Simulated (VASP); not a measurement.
# CoO in VASP: a series of runs

CoO is run at these levels: PBE, PBEsol; tasks: single point.

Program: VASP 6.6.1. These are calculated values, not measurements. Logs are shortened: lines on timing, memory, paths and dates and some standing lists are left out, and cuts for length are marked.

### Step 1. The cell of the first run

Symmetry: R-3m, No. 166, trigonal system. Conventional cell: a = 3.011 Å, b = 3.011 Å, c = 7.320 Å, α = 90.00°, β = 90.00°, γ = 120.00°. Co (site symmetry -3m) has 6 O at 2.12 Å within 2.8 Å. O (site symmetry -3m) has 6 Co at 2.12 Å within 2.8 Å.

### Step 2. Single point, PBE

INCAR reads:

```
SYSTEM = CoO
ALGO = Normal
EDIFF = 1E-7
ENCUT = 520
GGA = PE
ISIF = 2
ISMEAR = -1
LASPH = .TRUE.
LCHARG = .FALSE.
LREAL = .FALSE.
LWAVE = .FALSE.
NBANDS = 14
NELM = 60
PREC = Accurate
SIGMA = 0.05
```

KPOINTS reads:

```
k-points
0
G
  11 11 11
  0 0 0
```

POSCAR reads:

```
CoO
1.0
    1.5054695445      0.8691832468      2.4399269062
   -1.5054695445      0.8691832468      2.4399269062
    0.0000000000     -1.7383664936      2.4399269062
Co O
1 1
Direct
    0.0000000000      0.0000000000      0.0000000000
    0.5000000000      0.5000000000      0.5000000000
```

Potentials or basis: VASP PAW PBE potentials, release 64 (Co, O).

The run is started by

```sh
$ cat potpaw_PBE.64/Co/POTCAR potpaw_PBE.64/O/POTCAR > POTCAR
$ mpirun -np 1 vasp_std > vasp.out
```

OUTCAR:

```text
SYSTEM = CoO
   EDIFF = 1E-7
   ENCUT = 520
   GGA = PE
   ISIF = 2
   ISMEAR = -1
   LASPH = .TRUE.
   LREAL = .FALSE.
   NELM = 60
   PREC = Accurate

 ion  position               nearest neighbor table
   1  0.000  0.000  0.000-   2 2.12   2 2.12   2 2.12   2 2.12   2 2.12   2 2.12
   2  0.500  0.500  0.500-   1 2.12   1 2.12   1 2.12   1 2.12   1 2.12   1 2.12

  LATTYP: Found a trigonal (rhomboedric) cell.
 ALAT       =     2.9958573687
 COS(alpha) =     0.4949531368

  Lattice vectors:

 A1 = (   1.5054695445,   0.8691832468,   2.4399269062)
 A2 = (  -1.5054695445,   0.8691832468,   2.4399269062)
 A3 = (   0.0000000000,  -1.7383664936,   2.4399269062)

Analysis of symmetry for initial positions (statically):
=====================================================================
 Subroutine PRICEL returns:
 Original cell was already a primitive cell.

 Routine SETGRP: Setting up the symmetry group for a
 trigonal (rhombohedral) supercell.

 Subroutine GETGRP returns: Found 12 space group operations
 (whereof 12 operations were pure point group operations)
 out of a pool of 12 trial point group operations.

The static configuration has the point symmetry D_3d.

Analysis of symmetry for dynamics (positions and initial velocities):
=====================================================================
 Subroutine PRICEL returns:
 Original cell was already a primitive cell.

 Routine SETGRP: Setting up the symmetry group for a
 trigonal (rhombohedral) supercell.

 Subroutine GETGRP returns: Found 12 space group operations
 (whereof 12 operations were pure point group operations)
 out of a pool of 12 trial point group operations.

The dynamic configuration has the point symmetry D_3d.

 Subroutine INISYM returns: Found 12 space group operations
 (whereof 12 operations are pure point group operations),
 and found     1 'primitive' translations

----------------------------------------------------------------------------------------

                                     Primitive cell

  volume of cell :      19.1563

  direct lattice vectors                    reciprocal lattice vectors
     1.505469544  0.869183247  2.439926906     0.332122295  0.191750896  0.136616114
    -1.505469544  0.869183247  2.439926906    -0.332122295  0.191750896  0.136616114
     0.000000000 -1.738366494  2.439926906     0.000000000 -0.383501793  0.136616114

  length of vectors
     2.995857369  2.995857369  2.995857369     0.407108816  0.407108816  0.407108816

  position of ions in fractional coordinates (direct lattice)
     0.000000000  0.000000000  0.000000000
     0.500000000  0.500000000  0.500000000

  ion indices of the primitive-cell ions
   primitive index   ion index
                 1           1
                 2           2

----------------------------------------------------------------------------------------

 KPOINTS: k-points

Automatic generation of k-mesh.
 Grid dimensions read from file:
 generate k-points for:   11   11   11

 Generating k-lattice:

  Cartesian coordinates                     Fractional coordinates (reciprocal lattice)
     0.030192936  0.017431900  0.012419647     0.090909091  0.000000000  0.000000000
    -0.030192936  0.017431900  0.012419647     0.000000000  0.090909091  0.000000000
     0.000000000 -0.034863799  0.012419647     0.000000000  0.000000000  0.090909091

  Length of vectors
     0.037009892  0.037009892  0.037009892

  Shift w.r.t. Gamma in fractional coordinates (k-lattice)
     0.000000000  0.000000000  0.000000000

 Subroutine IBZKPT returns following result:
 ===========================================

 Found    146 irreducible k-points:

 Following reciprocal coordinates:
            Coordinates               Weight
  0.000000  0.000000  0.000000      1.000000
  0.090909  0.000000  0.000000      6.000000
  0.181818  0.000000  0.000000      6.000000
  0.272727 -0.000000  0.000000      6.000000
  0.363636 -0.000000 -0.000000      6.000000
  0.454545  0.000000 -0.000000      6.000000
[... 16 lines left out ...]
 -0.272727  0.181818  0.000000     12.000000
 -0.181818  0.181818  0.000000      6.000000
 [... further k-points ...]
   k-points           NKPTS =    146   k-points in BZ     NKDIM =    146   number of bands    NBANDS=     14
   number of dos      NEDOS =    301   number of ions     NIONS =      2
   total plane-waves  NPLWV =  13824
   dimension x,y,z NGX =    24 NGY =   24 NGZ =   24
   dimension x,y,z NGXF=    48 NGYF=   48 NGZF=   48
   ions per type =               1   1
   NGX,Y,Z   is equivalent  to a cutoff of  13.32, 13.32, 13.32 a.u.
   NGXF,Y,Z  is equivalent  to a cutoff of  26.64, 26.64, 26.64 a.u.
 SYSTEM =  CoO
   PREC   = accura    normal or accurate (medium, high low for compatibility)
   ISTART =      0    job   : 0-new  1-cont  2-samecut
   ICHARG =      2    charge: 1-file 2-atom 10-const
   ISPIN  =      1    spin polarized calculation?
   LNONCOLLINEAR =      F non collinear calculations
   LSORBIT =      F    spin-orbit coupling
   LASPH  =      T    aspherical Exc in radial PAW
   ENCUT  =  520.0 eV  38.22 Ry    6.18 a.u.   5.57  5.57  5.57*2*pi/ulx,y,z
   NELM   =     60;   NELMIN=  2; NELMDL= -5     # of ELM steps
   EDIFF  = 0.1E-06   stopping-criterion for ELM
   LREAL  =      F    real-space projection
   EDIFFG = 0.1E-05   stopping-criterion for IOM
   NSW    =      0    number of steps for IOM
   IBRION =     -1    ionic relax: 0-MD 1-quasi-New 2-CG
   NFREE  =      0    steps in history (QN), initial steepest desc. (CG)
   ISIF   =      2    stress and relaxation
   ISYM   =      2    0-nonsym 1-usesym 2-fastsym
   POTIM  = 0.5000    time-step for ionic-motion
   TEBEG  =    0.0;   TEEND  =   0.0 temperature during run
   PSTRESS=    0.0 pullay stress
   NELECT =      15.0000    total number of electrons
   NUPDOWN=      -1.0000    fix difference up-down
   EMIN   =  10.00;   EMAX   =-10.00  energy-range for DOS
   EFERMI =   0.00;   METHOD = LEGACY
   ISMEAR =    -1;   SIGMA  =   0.05  broadening in eV -4-tet -1-fermi 0-gaus
   EFERMI_NEDOS =   21; number of points for ismear=-14 and -15
   IALGO  =     38    algorithm
   IMIX   =      4    mixing-type and parameters
     AMIX     =   0.40;   BMIX     =  1.00
     AMIX_MAG =   1.60;   BMIX_MAG =  1.00
  volume/ion in A,a.u.               =       9.58        64.64
  Fermi-wavevector in a.u.,A,eV,Ry     =   1.508927  2.851458 30.978555  2.276860
  Thomas-Fermi vector in A             =   2.619316
   LORBIT       =      0    0 simple, 1 ext, 2 COOP (PROOUT), +10 PAW based schemes
   GGA     = PE    functional components
   LHFCALC =     F    Hartree Fock is set to
   AEXX    =    0.0000 exact exchange contribution
   IVDW    =     0    specifies the selected vdW correction
   LEPSILON=     F    determine dielectric tensor
   LRPA    =     F    only Hartree local field effects (RPA)
 non-spin polarized calculation
  energy-cutoff  :      520.00
  volume of cell :       19.16
 maximum number of plane-waves:       532
   NGX = 11   NGY = 11   NGZ = 11

 number of electron      15.0000006 magnetization

 Free energy of the ion-electron system (eV)
  ---------------------------------------------------
  ext. energy  EPLUGINS =         0.00000000
  ---------------------------------------------------
  free energy    TOTEN  =       -12.60613258 eV

  energy without entropy =      -12.57461877  energy(sigma->0) =      -12.59037567

 E-fermi :   7.8364     XC(G=0): -12.4699

 val. band max:        7.8332454452   @ k =  -0.2727   0.3636   0.0909
 cond. band min:       7.8392927865   @ k =  -0.3636   0.3636   0.2727
 fundamental gap:      0.0060473414
 Fermi energy:         7.8364071143

 k-point     1 :       0.0000    0.0000    0.0000
  band No.  band energies     occupation
      1     -12.5473      2.00000
      2       4.4833      2.00000
      3       4.4833      2.00000
      4       4.5301      2.00000
      5       6.4351      2.00000
      6       6.4351      2.00000
      7       6.4713      2.00000
      8       6.8240      2.00000
      9       6.8240      2.00000
     10       9.2139      0.00000
     11      24.9316      0.00000
     12      26.5073      0.00000
     13      26.5073      0.00000
     14      26.7098      0.00000

 k-point     2 :       0.0909    0.0000    0.0000
  band No.  band energies     occupation
      1     -12.4648      2.00000
      2       3.8750      2.00000
      3       4.1892      2.00000
      4       4.2307      2.00000
      5       6.5202      2.00000
      6       6.5452      2.00000
      7       6.5785      2.00000
      8       7.1375      2.00000
      9       7.1401      2.00000
     10       9.7459      0.00000
     11      23.4788      0.00000
     12      26.2271      0.00000
     13      26.3958      0.00000
     14      27.1891      0.00000

 k-point     3 :       0.1818    0.0000    0.0000
  band No.  band energies     occupation
      1     -12.2352      2.00000
      2       2.6646      2.00000
      3       3.6199      2.00000
      4       3.6616      2.00000
      5       6.7045      2.00000
      6       6.7313      2.00000
      7       6.7947      2.00000
      8       7.8104      1.25438
      9       7.8113      1.24590
     10      10.8982      0.00000
     11      21.3516      0.00000
     12      25.1641      0.00000
     13      25.3006      0.00000
     14      27.6873      0.00000
[... 324 lines left out ...]
 k-point    23 :      -0.2727    0.1818    0.0000
  band No.  band energies     occupation
      1     -11.5648      2.00000
      2       0.8284      2.00000
      3       2.6090      2.00000
      4       2.6564      2.00000
      5       7.0363      2.00000
      6       7.2025      1.99999
      7       7.4398      1.99928
      8       7.8904      0.50703
      9       9.3350      0.00000
     10      13.8975      0.00000
     11      18.6226      0.00000
     12      20.0781      0.00000
     13      23.3730      0.00000
     14      28.9531      0.00000

 k-point    24 :      -0.1818    0.1818    0.0000
  band No.  band energies     occupation
      1     -11.8320      2.00000
      2       1.4068      2.00000
      3       2.9125      2.00000
      4       3.1004      2.00000
      5       6.8438      2.00000
      6       7.1601      2.00000
      7       7.2009      1.99999
      8       7.5594      1.99219
      9       9.0217      0.00000
     10      12.7858      0.00000
     11      19.8818      0.00000
     12      21.0778      0.00000
     13      24.3937      0.00000
     14      27.8942      0.00000

 [... further k-points ...]

------------------------ aborting loop because EDIFF is reached ----------------------------------------

  FORCE on cell =-STRESS in cart. coord.  units (eV):
  Direction    XX          YY          ZZ          XY          YZ          ZX
  --------------------------------------------------------------------------------------
  -------------------------------------------------------------------------------------
  Total       -2.1985640     -2.1985640     -2.1246787      0.0000000      0.0000000      0.0000000
  in kB     -183.8816153   -183.8816153   -177.7020600      0.0000000      0.0000000      0.0000000
  external PRESSURE =    -181.8217635 kB  Pullay stress =       0.0000000 kB

 VOLUME and BASIS-vectors are now :
 -----------------------------------------------------------------------------
  energy-cutoff  :      520.00
  volume of cell :       19.16
      direct lattice vectors                 reciprocal lattice vectors
     1.505469544  0.869183247  2.439926906     0.332122295  0.191750896  0.136616114
    -1.505469544  0.869183247  2.439926906    -0.332122295  0.191750896  0.136616114
     0.000000000 -1.738366494  2.439926906     0.000000000 -0.383501793  0.136616114

 POSITION                                       TOTAL-FORCE (eV/Angst)
 -----------------------------------------------------------------------------------
      0.00000      0.00000      0.00000        -0.000000     -0.000000     -0.000000
      0.00000      0.00000      3.65989         0.000000      0.000000      0.000000
 -----------------------------------------------------------------------------------
    total drift:                               -0.000000      0.000000     -0.000000

  FREE ENERGIE OF THE ION-ELECTRON SYSTEM (eV)
  ---------------------------------------------------
  free  energy   TOTEN  =       -12.6061325813 eV

  energy  without entropy=      -12.5746187676  energy(sigma->0) =      -12.59037567
```

It took 41 s on 1 thread of AMD EPYC 7R13 (Zen 3), shared host; peak memory 0.14 GiB.

Results:

```
Free energy            : -12.6061 eV
Pressure               : -18.2 GPa
Band gap on the k mesh : zero (an odd number of electrons rules out a gap without spin polarisation)
```

Caveat: the cell stands under tension; an odd number of electrons without spin polarisation forces a metal; a magnetic or distorted state may lie lower; the run has no spin polarisation; semilocal functionals often make such compounds metallic where correlation or magnetic order opens a gap, which also shifts bond lengths. Spin polarisation is off, so any magnetic state and its effect on volume and gap are missing.

[end of part 1 of 2]
